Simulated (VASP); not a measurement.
Input of a VASP 6.6.1 run:

The input INCAR:

```
SYSTEM = Al3GaAs4
PREC = Accurate
ENCUT = 400
EDIFF = 1E-6
ISMEAR = -1
SIGMA = 0.05
LREAL = .False.
LASPH = .True.
NELM = 120
ALGO = Normal
ISIF = 2
LWAVE = .False.
LCHARG = .False.
GGA = PS
IVDW = 13
NBANDS = 31
GGA_COMPAT = .False.
```

The input KPOINTS:

```
regular mesh
0
Gamma
  4 4 1
  0 0 0
```

The input POSCAR:

```
Al3GaAs4
1.0
    3.9889250000      0.0000000000      0.0000000000
   -1.9944630000      3.4545110000      0.0000000000
    0.0000000000      0.0000000000     13.2065470000
Ga Al As
1 3 4
Direct
    0.3484580000      0.6702590000      0.9991760000
    0.3276140000      0.6601430000      0.4994950000
    0.6745840000      0.3479340000      0.2483340000
    0.6646690000      0.3306990000      0.7488240000
    0.3358740000      0.6712450000      0.1823200000
    0.3285520000      0.6711630000      0.6863760000
    0.6646740000      0.3314210000      0.4352770000
    0.6683130000      0.3397180000      0.9364510000
```

Potentials or basis: VASP PAW PBE potentials, release 64 (Ga_d, Al, As).

Launch:

```sh
$ cat potpaw_PBE.64/Ga_d/POTCAR potpaw_PBE.64/Al/POTCAR potpaw_PBE.64/As/POTCAR > POTCAR
$ mpirun -np 1 vasp_std > vasp.out
```

Predict the pressure.

-0.9 GPa.

Estimate the largest force.

0.576 eV/Å.

Forces in eV/Å, atoms in the order of the input:
```
Ga  -0.534  0.116 -0.171
Al   0.042  0.152 -0.041
Al  -0.024 -0.304 -0.182
Al  -0.221  0.240  0.127
As   0.034  0.279  0.503
As   0.222 -0.234 -0.074
As  -0.042 -0.105  0.031
As   0.523 -0.142 -0.193
```

Caveat: the k points lie up to 0.48 Å⁻¹ apart; the PAW data sets were made with another functional, which shifts forces and pressure a little.

The PBEsol+D4 single point behind this (8 atoms in its input) took 70 s on one MPI rank of Intel Xeon 8481C. The host was shared, so the time is rough.
